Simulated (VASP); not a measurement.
# Sn (I4_1/amd) in VASP: single point with PBEsol

Aim: the single point of Sn with PBEsol.

Program: VASP 6.6.1. These are calculated values, not measurements. Logs are shortened: lines on timing, memory, paths and dates and some standing lists are left out, and cuts for length are marked.

**1. The cell of the first run**

Symmetry: I4_1/amd, No. 141, tetragonal system. Conventional cell: a = 6.269 Å, b = 6.269 Å, c = 2.735 Å, α = 90.00°, β = 90.00°, γ = 90.00°. Within 3.6 Å of Sn (site symmetry -4m2) lie 6 Sn at 2.74 to 3.21 Å.

**2. Single point, PBEsol**

INCAR reads:

```
SYSTEM = Sn
PREC = Accurate
ENCUT = 520
EDIFF = 1E-6
ISMEAR = 0
SIGMA = 0.15
LREAL = .FALSE.
LASPH = .TRUE.
NELM = 80
ALGO = Fast
ISIF = 2
LWAVE = .FALSE.
LCHARG = .TRUE.
GGA = PS
LELF = .TRUE.
LVHAR = .TRUE.
NBANDS = 21
```

KPOINTS reads:

```
regular mesh
0
G
  24 24 24
  0 0 0
```

POSCAR reads:

```
Sn
1.0
   -3.1345947826      3.1345947826      1.3676227748
    3.1345947826     -3.1345947826      1.3676227748
    3.1345947826      3.1345947826     -1.3676227748
Sn
2
Direct
    0.7500000000      0.2500000000      0.5000000000
    0.0000000000      0.0000000000      0.0000000000
```

Potentials or basis: VASP PAW PBE potentials, release 64 (Sn_d).

Started as:

```sh
cat potpaw_PBE.64/Sn_d/POTCAR > POTCAR
mpirun -np 1 vasp_std > vasp.out
```

OUTCAR:

```text
SYSTEM = Sn
   PREC = Accurate
   ENCUT = 520
   EDIFF = 1E-6
   ISMEAR = 0
   LREAL = .FALSE.
   LASPH = .TRUE.
   NELM = 80
   ISIF = 2
   GGA = PS

 ion  position               nearest neighbor table
   1  0.750  0.250  0.500-   2 3.21   2 3.21   2 3.21   2 3.21   2 3.75   2 3.75   2 3.75   2 3.75

   2  0.000  0.000  0.000-   1 3.21   1 3.21   1 3.21   1 3.21   1 3.75   1 3.75   1 3.75   1 3.75

  LATTYP: Found a body centered tetragonal cell.
 ALAT       =     6.2691895652
 C/A-ratio  =     0.4362997037

  Lattice vectors:

 A1 = (  -3.1345947826,   3.1345947826,   1.3676227748)
 A2 = (   3.1345947826,  -3.1345947826,   1.3676227748)
 A3 = (   3.1345947826,   3.1345947826,  -1.3676227748)

Analysis of symmetry for initial positions (statically):
=====================================================================
 Subroutine PRICEL returns:
 Original cell was already a primitive cell.

 Routine SETGRP: Setting up the symmetry group for a
 body centered tetragonal supercell.

 Subroutine GETGRP returns: Found 16 space group operations
 (whereof  8 operations were pure point group operations)
 out of a pool of 16 trial point group operations.

The static configuration has the point symmetry D_2d.
 The point group associated with its full space group is D_4h.

Analysis of symmetry for dynamics (positions and initial velocities):
=====================================================================
 Subroutine PRICEL returns:
 Original cell was already a primitive cell.

 Routine SETGRP: Setting up the symmetry group for a
 body centered tetragonal supercell.

 Subroutine GETGRP returns: Found 16 space group operations
 (whereof  8 operations were pure point group operations)
 out of a pool of 16 trial point group operations.

The dynamic configuration has the point symmetry D_2d.
 The point group associated with its full space group is D_4h.

 Subroutine INISYM returns: Found 16 space group operations
 (whereof  8 operations are pure point group operations),
 and found     1 'primitive' translations

----------------------------------------------------------------------------------------

                                     Primitive cell

  volume of cell :      53.7513

  direct lattice vectors                    reciprocal lattice vectors
    -3.134594783  3.134594783  1.367622775     0.000000000  0.159510251  0.365597889
     3.134594783 -3.134594783  1.367622775     0.159510251  0.000000000  0.365597889
     3.134594783  3.134594783 -1.367622775     0.159510251  0.159510251  0.000000000

  length of vectors
     4.639155199  4.639155199  4.639155199     0.398880103  0.398880103  0.225581560

  position of ions in fractional coordinates (direct lattice)
     0.750000000  0.250000000  0.500000000
     0.000000000  0.000000000  0.000000000

  ion indices of the primitive-cell ions
   primitive index   ion index
                 1           1
                 2           2

----------------------------------------------------------------------------------------

 KPOINTS: regular mesh

Automatic generation of k-mesh.
 Grid dimensions read from file:
 generate k-points for:   24   24   24

 Generating k-lattice:

  Cartesian coordinates                     Fractional coordinates (reciprocal lattice)
     0.000000000  0.006646260  0.015233245     0.041666667  0.000000000 -0.000000000
     0.006646260  0.000000000  0.015233245     0.000000000  0.041666667 -0.000000000
     0.006646260  0.006646260  0.000000000     0.000000000  0.000000000  0.041666667

  Length of vectors
     0.016620004  0.016620004  0.009399232

  Shift w.r.t. Gamma in fractional coordinates (k-lattice)
     0.000000000  0.000000000  0.000000000

 Subroutine IBZKPT returns following result:
 ===========================================

 Found   1063 irreducible k-points:

 Following reciprocal coordinates:
            Coordinates               Weight
  0.000000  0.000000  0.000000      1.000000
  0.041667 -0.000000  0.000000      8.000000
  0.083333 -0.000000  0.000000      8.000000
  0.125000 -0.000000  0.000000      8.000000
  0.166667 -0.000000  0.000000      8.000000
  0.208333 -0.000000  0.000000      8.000000
[... 16 lines left out ...]
  0.416667  0.041667  0.000000     16.000000
  0.458333  0.041667  0.000000     16.000000
 [... further k-points ...]
   k-points           NKPTS =   1063   k-points in BZ     NKDIM =   1063   number of bands    NBANDS=     21
   number of dos      NEDOS =    301   number of ions     NIONS =      2
   total plane-waves  NPLWV =  46656
   dimension x,y,z NGX =    36 NGY =   36 NGZ =   36
   dimension x,y,z NGXF=    72 NGYF=   72 NGZF=   72
   ions per type =               2
   NGX,Y,Z   is equivalent  to a cutoff of  12.90, 12.90, 12.90 a.u.
   NGXF,Y,Z  is equivalent  to a cutoff of  25.80, 25.80, 25.80 a.u.
 SYSTEM =  Sn
   PREC   = accura    normal or accurate (medium, high low for compatibility)
   ISTART =      0    job   : 0-new  1-cont  2-samecut
   ICHARG =      2    charge: 1-file 2-atom 10-const
   ISPIN  =      1    spin polarized calculation?
   LNONCOLLINEAR =      F non collinear calculations
   LSORBIT =      F    spin-orbit coupling
   LASPH  =      T    aspherical Exc in radial PAW
   ENCUT  =  520.0 eV  38.22 Ry    6.18 a.u.   8.63  8.63  8.63*2*pi/ulx,y,z
   NELM   =     80;   NELMIN=  2; NELMDL= -5     # of ELM steps
   EDIFF  = 0.1E-05   stopping-criterion for ELM
   LREAL  =      F    real-space projection
   EDIFFG = 0.1E-04   stopping-criterion for IOM
   NSW    =      0    number of steps for IOM
   IBRION =     -1    ionic relax: 0-MD 1-quasi-New 2-CG
   NFREE  =      0    steps in history (QN), initial steepest desc. (CG)
   ISIF   =      2    stress and relaxation
   ISYM   =      2    0-nonsym 1-usesym 2-fastsym
   POTIM  = 0.5000    time-step for ionic-motion
   TEBEG  =    0.0;   TEEND  =   0.0 temperature during run
   PSTRESS=    0.0 pullay stress
   NELECT =      28.0000    total number of electrons
   NUPDOWN=      -1.0000    fix difference up-down
   EMIN   =  10.00;   EMAX   =-10.00  energy-range for DOS
   EFERMI =   0.00;   METHOD = LEGACY
   ISMEAR =     0;   SIGMA  =   0.15  broadening in eV -4-tet -1-fermi 0-gaus
   EFERMI_NEDOS =   21; number of points for ismear=-14 and -15
   IALGO  =     68    algorithm
   IMIX   =      4    mixing-type and parameters
     AMIX     =   0.40;   BMIX     =  1.00
     AMIX_MAG =   1.60;   BMIX_MAG =  1.00
  volume/ion in A,a.u.               =      26.88       181.37
  Fermi-wavevector in a.u.,A,eV,Ry     =   1.317239  2.489220 23.607709  1.735118
  Thomas-Fermi vector in A             =   2.447294
   LORBIT       =      0    0 simple, 1 ext, 2 COOP (PROOUT), +10 PAW based schemes
   GGA     = PS    functional components
   LHFCALC =     F    Hartree Fock is set to
   AEXX    =    0.0000 exact exchange contribution
   IVDW    =     0    specifies the selected vdW correction
   LEPSILON=     F    determine dielectric tensor
   LRPA    =     F    only Hartree local field effects (RPA)
 non-spin polarized calculation
 RMM-DIIS sequential band-by-band and
 Gauss-broadening in eV      SIGMA  =   0.15
  energy-cutoff  :      520.00
  volume of cell :       53.75
 maximum number of plane-waves:      1469
   NGX = 17   NGY = 17   NGZ = 17

 number of electron      27.9999991 magnetization

 Free energy of the ion-electron system (eV)
  ---------------------------------------------------
  ext. energy  EPLUGINS =         0.00000000
  ---------------------------------------------------
  free energy    TOTEN  =        -8.03579170 eV

  energy without entropy =       -8.02359271  energy(sigma->0) =       -8.02969221

 E-fermi :   7.9629     XC(G=0): -10.4563

 val. band max:        7.9610623020   @ k =  -0.1667   0.2917   0.1250
 cond. band min:       7.9659886805   @ k =   0.4167   0.0417   0.0000
 fundamental gap:      0.0049263785
 Fermi energy:         7.9629201491

 k-point     1 :       0.0000    0.0000    0.0000
  band No.  band energies     occupation
      1     -13.9711      2.00000
      2     -13.9409      2.00000
      3     -13.6191      2.00000
      4     -13.5254      2.00000
      5     -13.3571      2.00000
      6     -13.2815      2.00000
[... 13 lines left out ...]
     20      19.2257      0.00000
     21      19.2496      0.00000

 k-point     2 :       0.0417   -0.0000    0.0000
  band No.  band energies     occupation
      1     -13.9571      2.00000
      2     -13.9265      2.00000
      3     -13.6171      2.00000
      4     -13.5238      2.00000
      5     -13.3572      2.00000
      6     -13.2910      2.00000
[... 13 lines left out ...]
     20      18.6794      0.00000
     21      18.7186      0.00000

 k-point     3 :       0.0833   -0.0000    0.0000
  band No.  band energies     occupation
      1     -13.9159      2.00000
      2     -13.8841      2.00000
      3     -13.6109      2.00000
      4     -13.5193      2.00000
      5     -13.3571      2.00000
      6     -13.3117      2.00000
[... 13 lines left out ...]
     20      17.4342      0.00000
     21      17.6863      0.00000

 k-point     4 :       0.1250   -0.0000    0.0000
  band No.  band energies     occupation
      1     -13.8502      2.00000
      2     -13.8167      2.00000
      3     -13.6010      2.00000
      4     -13.5121      2.00000
      5     -13.3572      2.00000
      6     -13.3425      2.00000
[... 13 lines left out ...]
     20      16.2323      0.00000
     21      17.3031      0.00000

 k-point     5 :       0.1667   -0.0000    0.0000
  band No.  band energies     occupation
      1     -13.7644      2.00000
      2     -13.7294      2.00000
      3     -13.5875      2.00000
      4     -13.5028      2.00000
      5     -13.3814      2.00000
      6     -13.3775      2.00000
[... 13 lines left out ...]
     20      16.3622      0.00000
     21      17.8463      0.00000

 k-point     6 :       0.2083   -0.0000    0.0000
  band No.  band energies     occupation
      1     -13.6649      2.00000
      2     -13.6321      2.00000
      3     -13.5680      2.00000
      4     -13.4920      2.00000
      5     -13.4251      2.00000
      6     -13.4167      2.00000
[... 13 lines left out ...]
     20      16.6000      0.00000
     21      16.9757      0.00000

 k-point     7 :       0.2500   -0.0000    0.0000
  band No.  band energies     occupation
      1     -13.5758      2.00000
      2     -13.5601      2.00000
      3     -13.5084      2.00000
      4     -13.4851      2.00000
      5     -13.4663      2.00000
      6     -13.4508      2.00000
[... 13 lines left out ...]
     20      16.0946      0.00000
     21      16.5384      0.00000
[... 291 lines left out ...]
      1     -13.5805      2.00000
      2     -13.5618      2.00000
      3     -13.5253      2.00000
      4     -13.5046      2.00000
      5     -13.5007      2.00000
      6     -13.4559      2.00000
[... 13 lines left out ...]
     20      14.9567      0.00000
     21      15.6410      0.00000

 k-point    21 :       0.3333    0.0417    0.0000
  band No.  band energies     occupation
      1     -13.6042      2.00000
      2     -13.5972      2.00000
      3     -13.5599      2.00000
      4     -13.5320      2.00000
      5     -13.4957      2.00000
      6     -13.4446      2.00000
[... 13 lines left out ...]
     20      14.5196      0.00000
     21      16.1440      0.00000

 k-point    22 :       0.3750    0.0417    0.0000
  band No.  band energies     occupation
      1     -13.6265      2.00000
      2     -13.6221      2.00000
      3     -13.5890      2.00000
      4     -13.5557      2.00000
      5     -13.4837      2.00000
      6     -13.4350      2.00000
[... 13 lines left out ...]
     20      15.3534      0.00000
     21      16.7967      0.00000

 k-point    23 :       0.4167    0.0417    0.0000
  band No.  band energies     occupation
      1     -13.6428      2.00000
      2     -13.6343      2.00000
      3     -13.6094      2.00000
      4     -13.5706      2.00000
      5     -13.4738      2.00000
      6     -13.4280      2.00000
[... 13 lines left out ...]
     20      16.3479      0.00000
     21      17.3057      0.00000

 k-point    24 :       0.4583    0.0417    0.0000
  band No.  band energies     occupation
      1     -13.6485      2.00000
      2     -13.6363      2.00000
      3     -13.6192      2.00000
      4     -13.5757      2.00000
      5     -13.4682      2.00000
      6     -13.4244      2.00000
[... 13 lines left out ...]
     20      16.5530      0.00000
     21      17.3785      0.00000

 [... further k-points ...]

------------------------ aborting loop because EDIFF is reached ----------------------------------------

  FORCE on cell =-STRESS in cart. coord.  units (eV):
  Direction    XX          YY          ZZ          XY          YZ          ZX
  --------------------------------------------------------------------------------------
  -------------------------------------------------------------------------------------
  Total       -1.0415789     -1.0415789      6.8795544      0.0000000      0.0000000     -0.0000000
  in kB      -31.0465696    -31.0465696    205.0603825      0.0000000      0.0000000     -0.0000000
  external PRESSURE =      47.6557478 kB  Pullay stress =       0.0000000 kB

 VOLUME and BASIS-vectors are now :
 -----------------------------------------------------------------------------
  energy-cutoff  :      520.00
  volume of cell :       53.75
      direct lattice vectors                 reciprocal lattice vectors
    -3.134594783  3.134594783  1.367622775     0.000000000  0.159510251  0.365597889
     3.134594783 -3.134594783  1.367622775     0.159510251  0.000000000  0.365597889
     3.134594783  3.134594783 -1.367622775     0.159510251  0.159510251  0.000000000

 POSITION                                       TOTAL-FORCE (eV/Angst)
 -----------------------------------------------------------------------------------
      0.00000      3.13459      0.68381         0.000000     -0.000000     -0.000000
      0.00000      0.00000      0.00000        -0.000000      0.000000      0.000000
 -----------------------------------------------------------------------------------
    total drift:                               -0.000000      0.000000     -0.000000

  FREE ENERGIE OF THE ION-ELECTRON SYSTEM (eV)
  ---------------------------------------------------
  free  energy   TOTEN  =        -8.0357917030 eV

  energy  without entropy=       -8.0235927134  energy(sigma->0) =       -8.02969221
```

It took 16 min on 1 thread of AMD EPYC 9R45 (Zen 5), shared host; peak memory 0.92 GiB.

Results:

| Property | Result |
| --- | --- |
| Free energy | -8.0358 eV |
| Pressure | 4.8 GPa |
| Band gap on the k mesh | zero (bands 14 and 15 overlap by 2.96 eV) |

Stress tensor (GPa, compression positive):
```
-3.10  0.00  0.00
 0.00 -3.10  0.00
 0.00  0.00 20.51
```

Caveat: the stress differs along the axes, from -3 to 21 GPa; the PAW data sets were made with another functional, which shifts forces and pressure a little; spin-orbit coupling is left out, which moves the levels of the heavy elements.
